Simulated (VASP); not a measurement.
Ti2Cl:

```xyz
6
Lattice="0.0000 3.8512 3.8512 3.8512 0.0000 3.8512 3.8512 3.8512 0.0000" Properties=species:S:1:pos:R:3 pbc="T T T"
Ti    4.8140    4.8140    4.8140
Ti    4.8140    2.8884    2.8884
Ti    2.8884    2.8884    4.8140
Ti    2.8884    4.8140    2.8884
Cl    0.0000    0.0000    0.0000
Cl    1.9256    1.9256    1.9256
```

The cell was generated, and may not be a known phase.

| Property | Result |
| --- | --- |
| Program | VASP 6.6.1 |
| Task | relaxation of cell and atoms |
| Functional | PBE |
| Potentials or basis | VASP PAW PBE potentials, release 64 (Ti_sv, Cl) |
| Cutoff | 600 eV |
| k mesh | 8 × 8 × 8 |
| Occupations | gaussian, width 0.1 eV |
| Spin | no spin polarisation |

At the start: pressure 1.3 GPa; volume 19.04 Å³/atom.

Problem. Where does the relaxation end?

Solution. Over 3 steps the energy falls by 2.1 meV/atom and the volume is 19.53 Å³/atom (+2.6 %); space group Fd-3m (No. 227, to 0.1 Å) before and after.

Step by step:
| step | energy change (eV) | largest force (eV/Å) | pressure (GPa) | volume (Å³) |
| --- | --- | --- | --- | --- |
| 1 | 0.0000 | 0.0000 | 1.29 | 114.24 |
| 2 | -0.0126 | 0.0000 | 0.20 | 116.79 |
| 3 | -0.0128 | 0.0000 | 0.07 | 117.16 |

Final structure:
```yaml
crystal:
  lattice:
    - [0.00000, 3.88373, 3.88373]
    - [3.88373, 0.00000, 3.88373]
    - [3.88373, 3.88373, 0.00000]
  atoms:
    - { symbol: Ti, position: [0.62500, 0.62500, 0.62500] }
    - { symbol: Ti, position: [0.12500, 0.62500, 0.62500] }
    - { symbol: Ti, position: [0.62500, 0.62500, 0.12500] }
    - { symbol: Ti, position: [0.62500, 0.12500, 0.62500] }
    - { symbol: Cl, position: [0.00000, 0.00000, 0.00000] }
    - { symbol: Cl, position: [0.25000, 0.25000, 0.25000] }
```

The PBE cell relaxation behind this (6 atoms in its input) needed 10 min on one MPI rank of Intel Xeon 6975P-C (Granite Rapids). Command: `mpirun -np 1 vasp_std > vasp.out`. The host was shared with other jobs, which can slow a run.
